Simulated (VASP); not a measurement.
# ZnAs2C (P1) in VASP: single point with PBE

Aim: the single point of ZnAs2C with PBE.

Everything below comes from runs of VASP 6.6.1. Logs are shortened: lines on timing, memory, paths and dates and some standing lists are left out, and cuts for length are marked.

## 1. The cell of the first run

The typed cell holds 16 atoms: a = 7.088 Å, b = 7.088 Å, c = 5.585 Å, α = 90.00°, β = 90.00°, γ = 90.00°.

## 2. Single point, PBE

INCAR reads:

```
SYSTEM = ZnAs2C
ALGO     = Normal         ! electronic algorithm
EDIFF    = 1E-7           ! SCF threshold, eV
ENCUT    = 520            ! plane-wave cutoff, eV
GGA      = PE             ! functional
ISIF     = 2              ! what is computed and relaxed
ISMEAR   = -1             ! smearing method
LASPH    = .True.         ! aspherical terms in the spheres
LCHARG   = .False.        ! write CHGCAR
LREAL    = Auto         
LWAVE    = .False.        ! write WAVECAR
NBANDS   = 66             ! bands
NELM     = 60             ! most SCF steps
PREC     = Accurate       ! precision mode
SIGMA    = 0.039          ! smearing width, eV
```

KPOINTS reads:

```
k-points
0
Gamma
  2 2 2
  0 0 0
```

POSCAR reads:

```
ZnAs2C
1.0
    7.0879290000      0.0000000000      0.0000000000
    0.0000000000      7.0879290000      0.0000000000
    0.0000000000      0.0000000000      5.5854310000
Zn As C
4 8 4
Direct
    0.0133618720     -0.0020719734      0.0050893118
   -0.0101239727      0.4883818673     -0.0037717770
    0.4881758833     -0.0085346510      0.0024365174
    0.5087227877      0.5108272106      0.0035361640
    0.0000605254      0.2594415096      0.3169132337
    0.2321267609      0.0044907335      0.6959577515
    0.0117829905      0.7629080370      0.3010646806
    0.2478784706      0.4870606068      0.7135853974
    0.5095520850      0.2476311487      0.3070980556
    0.7408139952      0.0099813359      0.7138407045
    0.5204435597      0.7522686810      0.2922098581
    0.7513871823      0.4892905953      0.6912245447
    0.2564170719      0.2485995557      0.5009797811
    0.2521345798      0.7343743144      0.5124528438
    0.7617847188      0.2549586769      0.4998711827
    0.7548399540      0.7608391675      0.5039287031
```

Potentials or basis: VASP PAW PBE potentials, release 64 (Zn, As, C).

Launch:

```
$ cat potpaw_PBE.64/Zn/POTCAR potpaw_PBE.64/As/POTCAR potpaw_PBE.64/C/POTCAR > POTCAR
$ mpirun -np 1 vasp_std > vasp.out
```

OUTCAR:

```text
SYSTEM = ZnAs2C
   EDIFF = 1E-7
   ENCUT = 520
   GGA = PE
   ISIF = 2
   ISMEAR = -1
   LASPH = .True.
   LREAL = Auto
   NELM = 60
   PREC = Accurate

 ion  position               nearest neighbor table
   1  0.013  0.998  0.005-   6 2.32   7 2.35  10 2.53   5 2.55
   2  0.990  0.488  0.996-  12 2.40   8 2.42   5 2.42   7 2.59
   3  0.488  0.991  0.002-  11 2.36  10 2.41   9 2.49   6 2.50
   4  0.509  0.511  0.004-  11 2.35  12 2.45   8 2.46   9 2.52
   5  0.000  0.259  0.317-  15 1.97  13 2.09   2 2.42   1 2.55
   6  0.232  0.004  0.696-  13 2.05  14 2.18   1 2.32   3 2.50
[... 8 lines left out ...]
  15  0.762  0.255  0.500-   5 1.97  12 1.98   9 2.09  10 2.11
  16  0.755  0.761  0.504-  11 2.04  10 2.12   7 2.14  12 2.19

  LATTYP: Found a simple tetragonal cell.
 ALAT       =     7.0879290000
 C/A-ratio  =     0.7880201678

  Lattice vectors:

 A1 = (   7.0879290000,   0.0000000000,   0.0000000000)
 A2 = (   0.0000000000,   7.0879290000,   0.0000000000)
 A3 = (   0.0000000000,   0.0000000000,   5.5854310000)

Analysis of symmetry for initial positions (statically):
=====================================================================
 Subroutine PRICEL returns:
 Original cell was already a primitive cell.

 Routine SETGRP: Setting up the symmetry group for a
 simple tetragonal supercell.

 Subroutine GETGRP returns: Found  1 space group operations
 (whereof  1 operations were pure point group operations)
 out of a pool of 16 trial point group operations.

The static configuration has the point symmetry C_1 .

Analysis of symmetry for dynamics (positions and initial velocities):
=====================================================================
 Subroutine PRICEL returns:
 Original cell was already a primitive cell.

 Routine SETGRP: Setting up the symmetry group for a
 simple tetragonal supercell.

 Subroutine GETGRP returns: Found  1 space group operations
 (whereof  1 operations were pure point group operations)
 out of a pool of 16 trial point group operations.

The dynamic configuration has the point symmetry C_1 .

 Subroutine INISYM returns: Found  1 space group operations
 (whereof  1 operations are pure point group operations),
 and found     1 'primitive' translations

----------------------------------------------------------------------------------------
[... 106 lines left out ...]
   EDIFFG = 0.1E-05   stopping-criterion for IOM
   NSW    =      0    number of steps for IOM
   IBRION =     -1    ionic relax: 0-MD 1-quasi-New 2-CG
   NFREE  =      0    steps in history (QN), initial steepest desc. (CG)
   ISIF   =      2    stress and relaxation
   ISYM   =      2    0-nonsym 1-usesym 2-fastsym
   POTIM  = 0.5000    time-step for ionic-motion
   TEBEG  =    0.0;   TEEND  =   0.0 temperature during run
   PSTRESS=    0.0 pullay stress
   NELECT =     104.0000    total number of electrons
   NUPDOWN=      -1.0000    fix difference up-down
   EMIN   =  10.00;   EMAX   =-10.00  energy-range for DOS
   EFERMI =   0.00;   METHOD = LEGACY
   ISMEAR =    -1;   SIGMA  =   0.04  broadening in eV -4-tet -1-fermi 0-gaus
   EFERMI_NEDOS =   21; number of points for ismear=-14 and -15
   IALGO  =     38    algorithm
   IMIX   =      4    mixing-type and parameters
     AMIX     =   0.40;   BMIX     =  1.00
     AMIX_MAG =   1.60;   BMIX_MAG =  1.00
  volume/ion in A,a.u.               =      17.54       118.35
  Fermi-wavevector in a.u.,A,eV,Ry     =   1.175946  2.222216 18.814811  1.382850
  Thomas-Fermi vector in A             =   2.312318
   LORBIT       =      0    0 simple, 1 ext, 2 COOP (PROOUT), +10 PAW based schemes
   GGA     = PE    functional components
   LHFCALC =     F    Hartree Fock is set to
   AEXX    =    0.0000 exact exchange contribution
   IVDW    =     0    specifies the selected vdW correction
   LEPSILON=     F    determine dielectric tensor
   LRPA    =     F    only Hartree local field effects (RPA)
 non-spin polarized calculation
  energy-cutoff  :      520.00
  volume of cell :      280.61
 maximum number of plane-waves:      7604
 NGX is ok and might be reduce to    54
   NGX = 27   NGY = 27   NGZ = 21

 number of electron     103.9999986 magnetization

 Free energy of the ion-electron system (eV)
  ---------------------------------------------------
  ext. energy  EPLUGINS =         0.00000000
  ---------------------------------------------------
  free energy    TOTEN  =       -68.17664861 eV

  energy without entropy =      -68.11840975  energy(sigma->0) =      -68.14752918

 E-fermi :   4.6748     XC(G=0): -10.1170

 val. band max:        4.6501372495   @ k =   0.5000   0.0000   0.5000
 cond. band min:       4.6776771064   @ k =   0.5000   0.0000   0.5000
 fundamental gap:      0.0275398569
 Fermi energy:         4.6748379292

 k-point     1 :       0.0000    0.0000    0.0000
  band No.  band energies     occupation
      1     -11.0056      2.00000
      2      -9.5366      2.00000
      3      -9.4055      2.00000
      4      -7.8299      2.00000
      5      -7.7212      2.00000
      6      -7.2355      2.00000
[... 525 lines left out ...]
     63       7.7635      0.00000
     64       8.0567      0.00000
 [bands above 64 left out]

------------------------ aborting loop because EDIFF is reached ----------------------------------------

  FORCE on cell =-STRESS in cart. coord.  units (eV):
  Direction    XX          YY          ZZ          XY          YZ          ZX
  --------------------------------------------------------------------------------------
  -------------------------------------------------------------------------------------
  Total        2.4883885      0.5427257      1.9385006      0.2382151     -1.3577316     -2.1570448
  in kB       14.2080136      3.0988144     11.0683050      1.3601425     -7.7522738    -12.3161321
  external PRESSURE =       9.4583777 kB  Pullay stress =       0.0000000 kB

 VOLUME and BASIS-vectors are now :
 -----------------------------------------------------------------------------
  energy-cutoff  :      520.00
  volume of cell :      280.61
      direct lattice vectors                 reciprocal lattice vectors
     7.087929000  0.000000000  0.000000000     0.141084935  0.000000000  0.000000000
     0.000000000  7.087929000  0.000000000     0.000000000  0.141084935  0.000000000
     0.000000000  0.000000000  5.585431000     0.000000000  0.000000000  0.179037213

 POSITION                                       TOTAL-FORCE (eV/Angst)
 -----------------------------------------------------------------------------------
      0.09471      7.07324      0.02843        -0.805240      0.726090      0.255133
      7.01617      3.46162      5.56436        -0.004861      0.432911      0.476998
      3.46016      7.02744      0.01361        -0.331790      0.674120     -0.295479
      3.60579      3.62071      0.01975        -0.036769     -0.711038     -0.261801
      0.00043      1.83890      1.77010         0.623229     -0.280428     -0.662545
      1.64530      0.03183      3.88722         1.008595     -0.588861     -0.441697
[... 8 lines left out ...]
      5.39948      1.80713      2.79200        -0.667091     -0.639158      0.220593
      5.35025      5.39277      2.81466         0.280050      0.003137      0.049211
 -----------------------------------------------------------------------------------
    total drift:                               -0.006854     -0.020078      0.031098

  FREE ENERGIE OF THE ION-ELECTRON SYSTEM (eV)
  ---------------------------------------------------
  free  energy   TOTEN  =       -68.1766486090 eV

  energy  without entropy=      -68.1184097492  energy(sigma->0) =      -68.14752918
```

OSZICAR:

```text
N       E                     dE             d eps       ncg     rms          rms(c)
DAV:   1     0.812363874581E+03    0.81236E+03   -0.44752E+04  1056   0.166E+03
DAV:   2     0.497168930015E+02   -0.76265E+03   -0.73153E+03  1072   0.393E+02
DAV:   3    -0.647494191570E+02   -0.11447E+03   -0.11034E+03  1210   0.145E+02
DAV:   4    -0.726788203293E+02   -0.79294E+01   -0.77033E+01  1264   0.349E+01
DAV:   5    -0.729839792209E+02   -0.30516E+00   -0.30329E+00  1312   0.656E+00    0.150E+01
DAV:   6    -0.680845881258E+02    0.48994E+01   -0.23881E+01  1764   0.581E+01    0.947E+00
DAV:   7    -0.682392974356E+02   -0.15471E+00   -0.82203E+00  1344   0.161E+01    0.515E+00
DAV:   8    -0.682135328545E+02    0.25765E-01   -0.13080E+00  1376   0.470E+00    0.222E+00
DAV:   9    -0.681761130532E+02    0.37420E-01   -0.27922E-01  1304   0.303E+00    0.511E-01
DAV:  10    -0.681763902779E+02   -0.27722E-03   -0.46230E-02  1320   0.105E+00    0.259E-01
DAV:  11    -0.681764463187E+02   -0.56041E-04   -0.50085E-03  1272   0.409E-01    0.160E-01
DAV:  12    -0.681766224361E+02   -0.17612E-03   -0.13522E-03  1344   0.341E-01    0.535E-02
DAV:  13    -0.681766381360E+02   -0.15700E-04   -0.33867E-04  1352   0.293E-01    0.289E-02
DAV:  14    -0.681766424865E+02   -0.43506E-05   -0.10005E-04  1440   0.929E-02    0.147E-02
DAV:  15    -0.681766475147E+02   -0.50281E-05   -0.29510E-05  1272   0.277E-02    0.885E-03
DAV:  16    -0.681766481903E+02   -0.67559E-06   -0.59492E-06  1368   0.282E-02    0.337E-03
DAV:  17    -0.681766485759E+02   -0.38566E-06   -0.23241E-06  1432   0.138E-02    0.182E-03
DAV:  18    -0.681766486090E+02   -0.33104E-07   -0.53918E-07  1192   0.757E-03
   1 F= -.68176649E+02 E0= -.68147529E+02  d E =-.582389E-01
```

Run time: 5 min. Hardware: 1 thread of AMD EPYC 9R45 (Zen 5), shared host; peak memory 0.36 GiB.

Results:

* Free energy: -68.1766 eV
* Pressure: 0.9 GPa
* Largest force: 1.319 eV/Å
* Band gap on the k mesh: zero (band 52 reaches 4.72 eV, above the bottom of band 53 at 4.48 eV)

Forces on the atoms (eV/Å):
```
Zn  -0.805  0.726  0.255
Zn  -0.005  0.433  0.477
Zn  -0.332  0.674 -0.295
Zn  -0.037 -0.711 -0.262
As   0.623 -0.280 -0.663
As   1.009 -0.589 -0.442
As  -0.039 -1.057  0.393
As   0.469  0.412 -0.320
As  -0.253  0.092 -0.114
As   0.413 -0.578 -0.453
As  -0.453 -0.174  1.226
As  -0.201  0.948  0.276
C   -0.012  0.282  0.040
C    0.009  0.460 -0.389
C   -0.667 -0.639  0.221
C    0.280  0.003  0.049
```

Caveat: the k points lie up to 0.56 Å⁻¹ apart; forces of over 1 eV/Å act on the atoms, so gaps and moduli don't describe the material at rest.
